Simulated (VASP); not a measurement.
# Be (Fm-3m) in VASP: relaxation of cell and atoms with PBE

Aim: the relaxation of cell and atoms of Be with PBE.

All numbers are computed with VASP 6.6.1; they aren't measurements. Logs are shortened: lines on timing, memory, paths and dates and some standing lists are left out, and cuts for length are marked.

### 1 The cell of the first run

The structure is cubic, space group Fm-3m (No. 225). The conventional cell has a = 3.158 Å, b = 3.158 Å, c = 3.158 Å, α = 90.00°, β = 90.00°, γ = 90.00°. Within 3.0 Å of Be (site symmetry m-3m) lie 12 Be at 2.23 Å.

This isn't the form of Be at room conditions, which is hcp.

### 2 Relaxation of cell and atoms, PBE

INCAR reads:

```
SYSTEM = Be
  PREC = Accurate
  ENCUT = 600
  EDIFF = 1E-7
  ISMEAR = 0
  SIGMA = 0.1
  LREAL = .False.
  LASPH = .True.
  NELM = 120
  ALGO = Normal
  ISIF = 3
  LWAVE = .False.
  LCHARG = .False.
  GGA = PE
  IBRION = 2
  NSW = 100
  EDIFFG = -0.01
  GGA_COMPAT = .False.
  NELMIN = 4
```

KPOINTS reads:

```
Automatic mesh
0
Gamma
  30 30 30
  0 0 0
```

POSCAR reads:

```
Be
1.0
    0.0000000000      1.5789579829      1.5789579829
    1.5789579829      0.0000000000      1.5789579829
    1.5789579829      1.5789579829      0.0000000000
Be
1
Direct
    0.0000000000      0.0000000000      0.0000000000
```

Potentials or basis: VASP PAW PBE potentials, release 64 (Be).

On the command line:

```sh
$ cat potpaw_PBE.64/Be/POTCAR > POTCAR
$ mpirun -np 1 vasp_std > vasp.out
```

OUTCAR:

```text
SYSTEM = Be
   PREC = Accurate
   ENCUT = 600
   EDIFF = 1E-7
   ISMEAR = 0
   LREAL = .False.
   LASPH = .True.
   NELM = 120
   ISIF = 3
   GGA = PE
   IBRION = 2
   NSW = 100
   EDIFFG = -0.01
   NELMIN = 4

 ion  position               nearest neighbor table
   1  0.000  0.000  0.000-

  LATTYP: Found a face centered cubic cell.
 ALAT       =     3.1579159658

  Lattice vectors:

 A1 = (   0.0000000000,   1.5789579829,   1.5789579829)
 A2 = (   1.5789579829,   0.0000000000,   1.5789579829)
 A3 = (   1.5789579829,   1.5789579829,   0.0000000000)

Analysis of symmetry for initial positions (statically):
=====================================================================
 Subroutine PRICEL returns:
 Original cell was already a primitive cell.

 Routine SETGRP: Setting up the symmetry group for a
 face centered cubic supercell.

 Subroutine GETGRP returns: Found 48 space group operations
 (whereof 48 operations were pure point group operations)
 out of a pool of 48 trial point group operations.

The static configuration has the point symmetry O_h .

Analysis of symmetry for dynamics (positions and initial velocities):
=====================================================================
 Subroutine PRICEL returns:
 Original cell was already a primitive cell.

 Routine SETGRP: Setting up the symmetry group for a
 face centered cubic supercell.

 Subroutine GETGRP returns: Found 48 space group operations
 (whereof 48 operations were pure point group operations)
 out of a pool of 48 trial point group operations.

The dynamic configuration has the point symmetry O_h .

 Subroutine INISYM returns: Found 48 space group operations
 (whereof 48 operations are pure point group operations),
 and found     1 'primitive' translations

----------------------------------------------------------------------------------------

                                     Primitive cell

  volume of cell :       7.8730

  direct lattice vectors                    reciprocal lattice vectors
     0.000000000  1.578957983  1.578957983    -0.316664538  0.316664538  0.316664538
     1.578957983  0.000000000  1.578957983     0.316664538 -0.316664538  0.316664538
     1.578957983  1.578957983  0.000000000     0.316664538  0.316664538 -0.316664538

  length of vectors
     2.232983794  2.232983794  2.232983794     0.548479069  0.548479069  0.548479069

  position of ions in fractional coordinates (direct lattice)
     0.000000000  0.000000000  0.000000000

  ion indices of the primitive-cell ions
   primitive index   ion index
                 1           1

----------------------------------------------------------------------------------------

 KPOINTS: Automatic mesh

Automatic generation of k-mesh.
 Grid dimensions read from file:
 generate k-points for:   30   30   30

 Generating k-lattice:

  Cartesian coordinates                     Fractional coordinates (reciprocal lattice)
    -0.010555485  0.010555485  0.010555485     0.033333333  0.000000000  0.000000000
     0.010555485 -0.010555485  0.010555485     0.000000000  0.033333333  0.000000000
     0.010555485  0.010555485 -0.010555485     0.000000000  0.000000000  0.033333333

  Length of vectors
     0.018282636  0.018282636  0.018282636

  Shift w.r.t. Gamma in fractional coordinates (k-lattice)
     0.000000000  0.000000000  0.000000000

 Subroutine IBZKPT returns following result:
 ===========================================

 Found    752 irreducible k-points:

 Following reciprocal coordinates:
            Coordinates               Weight
  0.000000  0.000000  0.000000      1.000000
  0.033333  0.000000  0.000000      8.000000
  0.066667  0.000000  0.000000      8.000000
  0.100000  0.000000  0.000000      8.000000
  0.133333  0.000000  0.000000      8.000000
  0.166667  0.000000  0.000000      8.000000
[... 16 lines left out ...]
  0.233333  0.033333  0.000000     24.000000
  0.266667  0.033333  0.000000     24.000000
 [... further k-points ...]
   k-points           NKPTS =    752   k-points in BZ     NKDIM =    752   number of bands    NBANDS=      5
   number of dos      NEDOS =    301   number of ions     NIONS =      1
   total plane-waves  NPLWV =   5832
   dimension x,y,z NGX =    18 NGY =   18 NGZ =   18
   dimension x,y,z NGXF=    36 NGYF=   36 NGZF=   36
   ions per type =               1
   NGX,Y,Z   is equivalent  to a cutoff of  13.40, 13.40, 13.40 a.u.
   NGXF,Y,Z  is equivalent  to a cutoff of  26.80, 26.80, 26.80 a.u.
 SYSTEM =  Be
   PREC   = accura    normal or accurate (medium, high low for compatibility)
   ISTART =      0    job   : 0-new  1-cont  2-samecut
   ICHARG =      2    charge: 1-file 2-atom 10-const
   ISPIN  =      1    spin polarized calculation?
   LNONCOLLINEAR =      F non collinear calculations
   LSORBIT =      F    spin-orbit coupling
   LASPH  =      T    aspherical Exc in radial PAW
   ENCUT  =  600.0 eV  44.10 Ry    6.64 a.u.   4.46  4.46  4.46*2*pi/ulx,y,z
   NELM   =    120;   NELMIN=  4; NELMDL= -5     # of ELM steps
   EDIFF  = 0.1E-06   stopping-criterion for ELM
   LREAL  =      F    real-space projection
   EDIFFG = -.1E-01   stopping-criterion for IOM
   NSW    =    100    number of steps for IOM
   IBRION =      2    ionic relax: 0-MD 1-quasi-New 2-CG
   NFREE  =      1    steps in history (QN), initial steepest desc. (CG)
   ISIF   =      3    stress and relaxation
   ISYM   =      2    0-nonsym 1-usesym 2-fastsym
   POTIM  = 0.5000    time-step for ionic-motion
   TEBEG  =    0.0;   TEEND  =   0.0 temperature during run
   PSTRESS=    0.0 pullay stress
   NELECT =       2.0000    total number of electrons
   NUPDOWN=      -1.0000    fix difference up-down
   EMIN   =  10.00;   EMAX   =-10.00  energy-range for DOS
   EFERMI =   0.00;   METHOD = LEGACY
   ISMEAR =     0;   SIGMA  =   0.10  broadening in eV -4-tet -1-fermi 0-gaus
   EFERMI_NEDOS =   21; number of points for ismear=-14 and -15
   IALGO  =     38    algorithm
   IMIX   =      4    mixing-type and parameters
     AMIX     =   0.40;   BMIX     =  1.00
     AMIX_MAG =   1.60;   BMIX_MAG =  1.00
  volume/ion in A,a.u.               =       7.87        53.13
  Fermi-wavevector in a.u.,A,eV,Ry     =   1.036822  1.959310 14.626265  1.075000
  Thomas-Fermi vector in A             =   2.171231
   LORBIT       =      0    0 simple, 1 ext, 2 COOP (PROOUT), +10 PAW based schemes
   GGA     = PE    functional components
   LHFCALC =     F    Hartree Fock is set to
   AEXX    =    0.0000 exact exchange contribution
   IVDW    =     0    specifies the selected vdW correction
   LEPSILON=     F    determine dielectric tensor
   LRPA    =     F    only Hartree local field effects (RPA)
 conjugate gradient relaxation of ions
 non-spin polarized calculation
 Gauss-broadening in eV      SIGMA  =   0.10
  energy-cutoff  :      600.00
  volume of cell :        7.87
 maximum number of plane-waves:       276
 NGX is ok and might be reduce to    18

 number of electron       2.0000000 magnetization

 Free energy of the ion-electron system (eV)
  ---------------------------------------------------
  ext. energy  EPLUGINS =         0.00000000
  ---------------------------------------------------
  free energy    TOTEN  =        -3.68610994 eV

  energy without entropy =       -3.68562987  energy(sigma->0) =       -3.68586991

 E-fermi :   7.5719     XC(G=0): -10.6239

 val. band max:        7.5690138932   @ k =   0.5000   0.0000   0.0000
 cond. band min:       7.5878554756   @ k =  -0.3667   0.3333   0.0000
 fundamental gap:      0.0188415824
 Fermi energy:         7.5718684389

 k-point     1 :       0.0000    0.0000    0.0000
  band No.  band energies     occupation
      1      -4.3187      2.00000
      2      26.9992      0.00000
      3      26.9992      0.00000
      4      26.9992      0.00000
      5      36.6731      0.00000

 k-point     2 :       0.0333    0.0000    0.0000
  band No.  band energies     occupation
      1      -4.2818      2.00000
      2      26.6975      0.00000
      3      26.9340      0.00000
      4      26.9340      0.00000
      5      36.0509      0.00000

 k-point     3 :       0.0667    0.0000    0.0000
  band No.  band energies     occupation
      1      -4.1712      2.00000
      2      25.8294      0.00000
      3      26.7512      0.00000
      4      26.7512      0.00000
      5      35.3018      0.00000

 k-point     4 :       0.1000    0.0000    0.0000
  band No.  band energies     occupation
      1      -3.9869      2.00000
      2      24.5145      0.00000
      3      26.4819      0.00000
      4      26.4819      0.00000
      5      34.9180      0.00000

 k-point     5 :       0.1333    0.0000    0.0000
  band No.  band energies     occupation
      1      -3.7290      2.00000
      2      22.9177      0.00000
      3      26.1625      0.00000
      4      26.1625      0.00000
      5      34.8674      0.00000

 k-point     6 :       0.1667    0.0000    0.0000
  band No.  band energies     occupation
      1      -3.3976      2.00000
      2      21.1792      0.00000
      3      25.8252      0.00000
      4      25.8252      0.00000
      5      35.0577      0.00000
[... 113 lines left out ...]
 k-point    21 :       0.1667    0.0333    0.0000
  band No.  band energies     occupation
      1      -3.4832      2.00000
      2      21.7696      0.00000
      3      25.2576      0.00000
      4      26.4249      0.00000
      5      34.5312      0.00000

 k-point    22 :       0.2000    0.0333    0.0000
  band No.  band energies     occupation
      1      -3.1029      2.00000
      2      19.9978      0.00000
      3      24.8963      0.00000
      4      26.1234      0.00000
      5      34.8413      0.00000

 k-point    23 :       0.2333    0.0333    0.0000
  band No.  band energies     occupation
      1      -2.6501      2.00000
      2      18.2153      0.00000
      3      24.5749      0.00000
      4      25.8110      0.00000
      5      35.1370      0.00000

 k-point    24 :       0.2667    0.0333    0.0000
  band No.  band energies     occupation
      1      -2.1264      2.00000
      2      16.4643      0.00000
      3      24.3022      0.00000
      4      25.5041      0.00000
      5      35.1163      0.00000

 [... further k-points ...]

------------------------ aborting loop because EDIFF is reached ----------------------------------------

  FORCE on cell =-STRESS in cart. coord.  units (eV):
  Direction    XX          YY          ZZ          XY          YZ          ZX
  --------------------------------------------------------------------------------------
  -------------------------------------------------------------------------------------
  Total        0.0012945      0.0012945      0.0012945      0.0000000     -0.0000000      0.0000000
  in kB        0.2634401      0.2634401      0.2634401      0.0000000     -0.0000000      0.0000000
  external PRESSURE =       0.2634401 kB  Pullay stress =       0.0000000 kB

 VOLUME and BASIS-vectors are now :
 -----------------------------------------------------------------------------
  energy-cutoff  :      600.00
  volume of cell :        7.87
      direct lattice vectors                 reciprocal lattice vectors
     0.000000000  1.578957983  1.578957983    -0.316664538  0.316664538  0.316664538
     1.578957983  0.000000000  1.578957983     0.316664538 -0.316664538  0.316664538
     1.578957983  1.578957983  0.000000000     0.316664538  0.316664538 -0.316664538

 POSITION                                       TOTAL-FORCE (eV/Angst)
 -----------------------------------------------------------------------------------
      0.00000      0.00000      0.00000        -0.000000      0.000000      0.000000
 -----------------------------------------------------------------------------------
    total drift:                               -0.000000      0.000000     -0.000000

  FREE ENERGIE OF THE ION-ELECTRON SYSTEM (eV)
  ---------------------------------------------------
  free  energy   TOTEN  =        -3.6861099414 eV

  energy  without entropy=       -3.6856298706  energy(sigma->0) =       -3.68586991

 reached required accuracy - stopping structural energy minimisation
```

Run time: 44 s. Hardware: 1 thread of Intel Xeon 8481C, shared host; peak memory 0.14 GiB.

What came out:

* Free energy: -3.6861 eV
* Pressure after relaxing: 0.0 GPa
* Band gap on the k mesh: zero (bands 1 and 2 overlap by 0.70 eV)

Final structure:
```yaml
crystal:
  lattice:
    - [0.00000, 1.57896, 1.57896]
    - [1.57896, 0.00000, 1.57896]
    - [1.57896, 1.57896, 0.00000]
  atoms:
    - { symbol: Be, position: [0.00000, 0.00000, 0.00000] }
```

Levels at points of the mesh, in eV from the Fermi level:
| k point | band 1 | band 2 | band 3 | band 4 |
| --- | --- | --- | --- | --- |
| (0.00, 0.00, 0.00) | -11.89 | 19.43 | 19.43 | 19.43 |
| (0.50, 0.00, 0.00) | -5.31 | 0.00 | 16.49 | 16.49 |
| (0.50, 0.50, 0.00) | -2.68 | 3.83 | 9.52 | 9.52 |
